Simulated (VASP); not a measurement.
Runs of VASP 6.6.1 on Fe. The structure is that of space group Im-3m (No. 229), or close to it. The cells are those of the table. 

```tsv
task	level	potentials or basis	U	cell	k mesh	cutoff (eV)	smearing	grid for exact exchange (PRECFOCK)	share of exact exchange	gap on the mesh (eV)	pressure (GPa)	moment (μB)
relaxation of cell and atoms	revPBE+U	VASP PAW PBE potentials, release 64 (Fe_sv)	Fe d U = 4.0 eV	relaxed from a = 2.499 Å, angles 109.5°, 1 atom	13 × 13 × 13	690	fermi-dirac 0.15 eV	-	-	none	0.0	3.00
single point	r2SCAN50	VASP PAW PBE potentials, release 64 (Fe)	-	a = 2.499 Å, angles 109.5°, 1 atom	7 × 7 × 7	520	fermi-dirac 0.05 eV	Normal	0.5	none	(b)	2.89
single point	PBEsol+U	VASP PAW PBE potentials, release 64 (Fe)	Fe d U = 6.2 eV	a = 2.499 Å, angles 109.5°, 1 atom	13 × 13 × 13	600	fermi-dirac 0.1 eV	-	-	none	8.1	3.01
single point	r2SCAN50	VASP PAW PBE potentials, release 64 (Fe)	-	a = 2.483 Å, angles 109.5°, 1 atom	7 × 7 × 7	520	fermi-dirac 0.05 eV	Normal	0.5	none	(a)	2.89
```

Alike in all rows: spin collinear, ferromagnetic start.

Task: Estimate the missing entries.

Result: (a) 12.8; (b) 8.4.

Caveats: some runs use coarse meshes; the PAW data sets were made with another functional, which shifts forces and pressure a little; the U is typed as a test and isn't derived for this compound (at least some runs); the cell stands under pressure (at least some runs).

A gap of «none» marks levels without a gap at the run's occupations.

The runs don't all hold the same shells in valence.

Wall-clock times: PBEsol+U single point, 18 s on one MPI rank of AMD EPYC 9R45 (Zen 5); revPBE+U cell relaxation, 1.9 min on one MPI rank of Intel Xeon Platinum 8259CL (Skylake/Cascade Lake); r2SCAN50 single point (2 runs), 29 to 37 min each on one MPI rank of virtual AMD Turin. Launch command: `mpirun -np 1 vasp_std > vasp.out`. The times give a sense of scale, and aren't a controlled comparison. The hosts were shared, so the times are rough.
